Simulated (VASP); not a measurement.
# SiMo6 in VASP: relaxation of the atoms with PBEsol

Aim: the relaxation of the atoms of SiMo6 with PBEsol.

Everything below comes from runs of VASP 6.6.1. Logs are shortened: lines on timing, memory, paths and dates and some standing lists are left out, and cuts for length are marked.

### 1 The cell of the first run

The cell holds a slab with vacuum, 7 atoms: a = 4.426 Å, b = 4.426 Å, c = 19.725 Å, α = 90.00°, β = 90.00°, γ = 120.00°.

### 2 Relaxation of the atoms, PBEsol

Contents of INCAR:

```
SYSTEM = SiMo6
PREC = Accurate ; ENCUT = 520
EDIFF = 1E-6 ; ISMEAR = 0
SIGMA = 0.1 ; LREAL = .False.
LASPH = .True. ; NELM = 60
ALGO = Normal ; ISIF = 2
LWAVE = .False. ; LCHARG = .False.
LDIPOL = .True. ; IDIPOL = 3
DIPOL = 0.5 0.5 0.332 ; GGA = PS
IBRION = 2 ; NSW = 36
EDIFFG = -0.025
```

Contents of KPOINTS:

```
regular mesh
0
Gamma
  6 6 1
  0 0 0
```

Contents of POSCAR:

```
SiMo6
1.0
    4.4256825773      0.0000000000      0.0000000000
   -2.2128412886      3.8327535410      0.0000000000
    0.0000000000      0.0000000000     19.7247696212
Mo Si
6 1
Selective dynamics
Direct
    0.6666666667      0.3333333333      0.2027907082  F F F
    0.3333333333      0.6666666667      0.2485904154  F F F
    0.0000000000      0.0000000000      0.2943901226  F F F
    0.6666666667      0.3333333333      0.3368101106  F F F
    0.3333333333      0.6666666667      0.3772266206  F F F
    0.0000000000      0.0000000000      0.4169767140  F F F
    0.6666666667      0.3333333333      0.4463813667  F F T
```

Potentials or basis: VASP PAW PBE potentials, release 64 (Mo_sv, Si).

The run is started by

```
$ cat potpaw_PBE.64/Mo_sv/POTCAR potpaw_PBE.64/Si/POTCAR > POTCAR
$ mpirun -np 1 vasp_std > vasp.out
```

OUTCAR:

```text
SYSTEM = SiMo6
   PREC = Accurate
   ENCUT = 520
   EDIFF = 1E-6
   ISMEAR = 0
   LREAL = .False.
   LASPH = .True.
   NELM = 60
   ISIF = 2
   GGA = PS
   IBRION = 2
   NSW = 36
   EDIFFG = -0.025

 ion  position               nearest neighbor table
   1  0.667  0.333  0.203-   4 2.64   2 2.71   2 2.71   2 2.71   3 3.13   3 3.13   3 3.13
   2  0.333  0.667  0.249-   5 2.54   3 2.71   1 2.71   1 2.71   3 2.71   3 2.71   1 2.71   4 3.09
                             4 3.09   4 3.09
   3  0.000  0.000  0.294-   6 2.42   4 2.69   4 2.69   4 2.69   2 2.71   2 2.71   2 2.71   5 3.03
                             5 3.03   5 3.03   1 3.13   1 3.13   1 3.13
   4  0.667  0.333  0.337-   7 2.16   1 2.64   5 2.68   5 2.68   5 2.68   3 2.69   3 2.69   3 2.69
                             6 3.00   6 3.00   6 3.00   2 3.09   2 3.09   2 3.09
   5  0.333  0.667  0.377-   2 2.54   6 2.67   6 2.67   6 2.67   4 2.68   4 2.68   4 2.68   7 2.90
                             7 2.90   7 2.90   3 3.03   3 3.03   3 3.03
   6  0.000  0.000  0.417-   3 2.42   7 2.62   7 2.62   7 2.62   5 2.67   5 2.67   5 2.67   4 3.00
                             4 3.00   4 3.00
   7  0.667  0.333  0.446-   4 2.16   6 2.62   6 2.62   6 2.62   5 2.90   5 2.90   5 2.90

  LATTYP: Found a hexagonal cell.
 ALAT       =     4.4256825773
 C/A-ratio  =     4.4568875595

  Lattice vectors:

 A1 = (   4.4256825773,   0.0000000000,   0.0000000000)
 A2 = (  -2.2128412886,   3.8327535410,   0.0000000000)
 A3 = (   0.0000000000,   0.0000000000,  19.7247696212)

Analysis of symmetry for initial positions (statically):
=====================================================================
 Subroutine PRICEL returns:
 Original cell was already a primitive cell.

 Routine SETGRP: Setting up the symmetry group for a
 hexagonal supercell.

 Subroutine GETGRP returns: Found  6 space group operations
 (whereof  6 operations were pure point group operations)
 out of a pool of 24 trial point group operations.

The static configuration has the point symmetry C_3v.

Analysis of symmetry for dynamics (positions and initial velocities):
=====================================================================
 Subroutine PRICEL returns:
 Original cell was already a primitive cell.

 Routine SETGRP: Setting up the symmetry group for a
 hexagonal supercell.

 Subroutine GETGRP returns: Found  6 space group operations
 (whereof  6 operations were pure point group operations)
 out of a pool of 24 trial point group operations.

The dynamic configuration has the point symmetry C_3v.

Analysis of constrained symmetry for selective dynamics:
=====================================================================
 Subroutine PRICEL returns:
 Original cell was already a primitive cell.

 Routine SETGRP: Setting up the symmetry group for a
 hexagonal supercell.

 Subroutine GETGRP returns: Found  6 space group operations
 (whereof  6 operations were pure point group operations)
 out of a pool of 24 trial point group operations.

The constrained configuration has the point symmetry C_3v.

 Subroutine INISYM returns: Found  6 space group operations
 (whereof  6 operations are pure point group operations),
 and found     1 'primitive' translations

----------------------------------------------------------------------------------------

                                     Primitive cell

  volume of cell :     334.5824

  direct lattice vectors                    reciprocal lattice vectors
     4.425682577  0.000000000  0.000000000     0.225953846  0.130454514  0.000000000
    -2.212841289  3.832753541  0.000000000     0.000000000  0.260909028  0.000000000
     0.000000000  0.000000000 19.724769621     0.000000000  0.000000000  0.050697677

  length of vectors
     4.425682577  4.425682577 19.724769621     0.260909028  0.260909028  0.050697677

  position of ions in fractional coordinates (direct lattice)
     0.666666667  0.333333333  0.202790708
     0.333333333  0.666666667  0.248590415
     0.000000000  0.000000000  0.294390123
     0.666666667  0.333333333  0.336810111
     0.333333333  0.666666667  0.377226621
     0.000000000  0.000000000  0.416976714
     0.666666667  0.333333333  0.446381367

  ion indices of the primitive-cell ions
   primitive index   ion index
                 1           1
                 2           2
                 3           3
                 4           4
                 5           5
                 6           6
                 7           7

----------------------------------------------------------------------------------------

 KPOINTS: regular mesh

Automatic generation of k-mesh.
 Grid dimensions read from file:
 generate k-points for:    6    6    1

 Generating k-lattice:

  Cartesian coordinates                     Fractional coordinates (reciprocal lattice)
     0.037658974  0.021742419  0.000000000     0.166666667  0.000000000  0.000000000
     0.000000000  0.043484838  0.000000000     0.000000000  0.166666667  0.000000000
     0.000000000  0.000000000  0.050697677     0.000000000  0.000000000  1.000000000

  Length of vectors
     0.043484838  0.043484838  0.050697677

  Shift w.r.t. Gamma in fractional coordinates (k-lattice)
     0.000000000  0.000000000  0.000000000

 Subroutine IBZKPT returns following result:
 ===========================================

 Found      7 irreducible k-points:

 Following reciprocal coordinates:
            Coordinates               Weight
  0.000000  0.000000  0.000000      1.000000
  0.166667  0.000000  0.000000      6.000000
  0.333333  0.000000  0.000000      6.000000
  0.500000  0.000000  0.000000      3.000000
  0.166667  0.166667  0.000000      6.000000
  0.333333  0.166667  0.000000     12.000000
  0.333333  0.333333  0.000000      2.000000
   k-points           NKPTS =      7   k-points in BZ     NKDIM =      7   number of bands    NBANDS=     52
   number of dos      NEDOS =    301   number of ions     NIONS =      7
   total plane-waves  NPLWV = 194400
   dimension x,y,z NGX =    36 NGY =   36 NGZ =  150
   dimension x,y,z NGXF=    72 NGYF=   72 NGZF=  300
   ions per type =               6   1
   NGX,Y,Z   is equivalent  to a cutoff of  13.52, 13.52, 12.64 a.u.
   NGXF,Y,Z  is equivalent  to a cutoff of  27.05, 27.05, 25.28 a.u.
 SYSTEM =  SiMo6
   PREC   = accura    normal or accurate (medium, high low for compatibility)
   ISTART =      0    job   : 0-new  1-cont  2-samecut
   ICHARG =      2    charge: 1-file 2-atom 10-const
   ISPIN  =      1    spin polarized calculation?
   LNONCOLLINEAR =      F non collinear calculations
   LSORBIT =      F    spin-orbit coupling
   LASPH  =      T    aspherical Exc in radial PAW
   ENCUT  =  520.0 eV  38.22 Ry    6.18 a.u.   8.23  8.23 36.67*2*pi/ulx,y,z
   NELM   =     60;   NELMIN=  2; NELMDL= -5     # of ELM steps
   EDIFF  = 0.1E-05   stopping-criterion for ELM
   LREAL  =      F    real-space projection
   EDIFFG = -.3E-01   stopping-criterion for IOM
   NSW    =     36    number of steps for IOM
   IBRION =      2    ionic relax: 0-MD 1-quasi-New 2-CG
   NFREE  =      1    steps in history (QN), initial steepest desc. (CG)
   ISIF   =      2    stress and relaxation
   ISYM   =      2    0-nonsym 1-usesym 2-fastsym
   POTIM  = 0.5000    time-step for ionic-motion
   TEBEG  =    0.0;   TEEND  =   0.0 temperature during run
   PSTRESS=    0.0 pullay stress
   NELECT =      88.0000    total number of electrons
   NUPDOWN=      -1.0000    fix difference up-down
   EMIN   =  10.00;   EMAX   =-10.00  energy-range for DOS
   EFERMI =   0.00;   METHOD = LEGACY
   ISMEAR =     0;   SIGMA  =   0.10  broadening in eV -4-tet -1-fermi 0-gaus
   EFERMI_NEDOS =   21; number of points for ismear=-14 and -15
   IALGO  =     38    algorithm
   IMIX   =      4    mixing-type and parameters
     AMIX     =   0.40;   BMIX     =  1.00
     AMIX_MAG =   1.60;   BMIX_MAG =  1.00
  volume/ion in A,a.u.               =      47.80       322.55
  Fermi-wavevector in a.u.,A,eV,Ry     =   1.048901  1.982136 14.969052  1.100194
  Thomas-Fermi vector in A             =   2.183842
   LORBIT       =      0    0 simple, 1 ext, 2 COOP (PROOUT), +10 PAW based schemes
   GGA     = PS    functional components
   LHFCALC =     F    Hartree Fock is set to
   AEXX    =    0.0000 exact exchange contribution
   IVDW    =     0    specifies the selected vdW correction
   LEPSILON=     F    determine dielectric tensor
   LRPA    =     F    only Hartree local field effects (RPA)
 conjugate gradient relaxation of ions
 non-spin polarized calculation
 Gauss-broadening in eV      SIGMA  =   0.10
  energy-cutoff  :      520.00
  volume of cell :      334.58
 maximum number of plane-waves:      9055
 NGX is ok and might be reduce to    36

 dipolmoment           0.000000      0.000000     -0.031314 electrons x Angstroem

--------------------------------------- Ionic step        1  -------------------------------------------

 number of electron      88.0000013 magnetization

 Free energy of the ion-electron system (eV)
  ---------------------------------------------------
  ext. energy  EPLUGINS =         0.00000000
  ---------------------------------------------------
  free energy    TOTEN  =       -70.01139497 eV

  energy without entropy =      -69.97227066  energy(sigma->0) =      -69.99183281

------------------------ aborting loop because EDIFF is reached ----------------------------------------

  FORCE on cell =-STRESS in cart. coord.  units (eV):
  Direction    XX          YY          ZZ          XY          YZ          ZX
  --------------------------------------------------------------------------------------
  -------------------------------------------------------------------------------------
  Total       -3.5687994     -3.5687994     11.8379609     -0.0000000      0.0000000      0.0000000
  in kB      -17.0895106    -17.0895106     56.6871192     -0.0000000      0.0000000      0.0000000
  external PRESSURE =       7.5026994 kB  Pullay stress =       0.0000000 kB
[... 110 lines left out ...]
--------------------------------------- Ionic step        4  -------------------------------------------

 number of electron      88.0000013 magnetization

 dipolmoment           0.000000      0.000000      0.148075 electrons x Angstroem

 Free energy of the ion-electron system (eV)
  ---------------------------------------------------
  ext. energy  EPLUGINS =         0.00000000
  ---------------------------------------------------
  free energy    TOTEN  =       -70.61878867 eV

  energy without entropy =      -70.57924108  energy(sigma->0) =      -70.59901488

 E-fermi :   1.0090     XC(G=0):  -5.2960

 val. band max:        1.0023573180   @ k =   0.1667   0.0000   0.0000
 cond. band min:       1.0165638503   @ k =   0.1667   0.1667   0.0000
 fundamental gap:      0.0142065323
 Fermi energy:         1.0090298864

 k-point     1 :       0.0000    0.0000    0.0000
  band No.  band energies     occupation
      1     -60.0493      2.00000
      2     -59.8105      2.00000
      3     -59.7267      2.00000
      4     -59.7038      2.00000
      5     -59.5486      2.00000
      6     -59.4176      2.00000
[... 374 lines left out ...]
     51       2.4255      0.00000
     52       2.7003      0.00000

------------------------ aborting loop because EDIFF is reached ----------------------------------------

 vacuum level on the upper side and lower side of the slab       (xc-potential included)         0.592        -0.934

  FORCE on cell =-STRESS in cart. coord.  units (eV):
  Direction    XX          YY          ZZ          XY          YZ          ZX
  --------------------------------------------------------------------------------------
  -------------------------------------------------------------------------------------
  Total       -5.3398082     -5.3398082      1.5133268     -0.0000000      0.0000000      0.0000000
  in kB      -25.5701425    -25.5701425      7.2466989     -0.0000000      0.0000000      0.0000000
  external PRESSURE =     -14.6311954 kB  Pullay stress =       0.0000000 kB
[... 22 lines left out ...]
  FREE ENERGIE OF THE ION-ELECTRON SYSTEM (eV)
  ---------------------------------------------------
  free  energy   TOTEN  =       -70.6187886657 eV

  energy  without entropy=      -70.5792410844  energy(sigma->0) =      -70.59901488

 reached required accuracy - stopping structural energy minimisation

 vacuum level on the upper side and lower side of the slab         5.926         4.356
```

Wall time 14 min (1 thread of Intel Xeon 8481C, shared host); peak memory 0.53 GiB.

What came out:

```yaml
Free_energy: -70.6188 eV
Energy_gained_by_relaxing: 86.8 meV/atom
Ionic_steps: 4
Band_gap_on_the_k_mesh: zero (bands 44 and 45 overlap by 0.38 eV)
```

The path:
```
step  energy change (eV)  largest force on free atoms (eV/Å)  pressure (GPa)
   1              0.0000                              4.8678            0.75
   2             -0.5898                              0.6452           -1.13
   3             -0.6070                              0.0871           -1.51
   4             -0.6074                              0.0068           -1.46
```

Final structure:
```cif
data_structure
_symmetry_space_group_name_H-M 'P 1'
_symmetry_Int_Tables_number 1
_cell_length_a 4.4257
_cell_length_b 4.4257
_cell_length_c 19.7248
_cell_angle_alpha 90.000
_cell_angle_beta 90.000
_cell_angle_gamma 120.000
_cell_volume 334.58
loop_
_atom_site_label
_atom_site_type_symbol
_atom_site_fract_x
_atom_site_fract_y
_atom_site_fract_z
_atom_site_occupancy
Mo1 Mo 0.66667 0.33333 0.20279 1
Mo2 Mo 0.33333 0.66667 0.24859 1
Mo3 Mo 0.00000 0.00000 0.29439 1
Mo4 Mo 0.66667 0.33333 0.33681 1
Mo5 Mo 0.33333 0.66667 0.37723 1
Mo6 Mo 0.00000 0.00000 0.41698 1
Si1 Si 0.66667 0.33333 0.46117 1
```

Levels at points of the mesh, in eV from the Fermi level:
| k point | band 42 | band 43 | band 44 | band 45 | band 46 | band 47 |
| --- | --- | --- | --- | --- | --- | --- |
| (0.00, 0.00, 0.00) | -1.26 | -0.79 | 0.39 | 0.57 | 0.57 | 1.23 |
| (0.50, 0.00, 0.00) | -0.73 | -0.43 | -0.14 | 0.10 | 0.35 | 0.89 |

Caveat: the PAW data sets were made with another functional, which shifts forces and pressure a little.
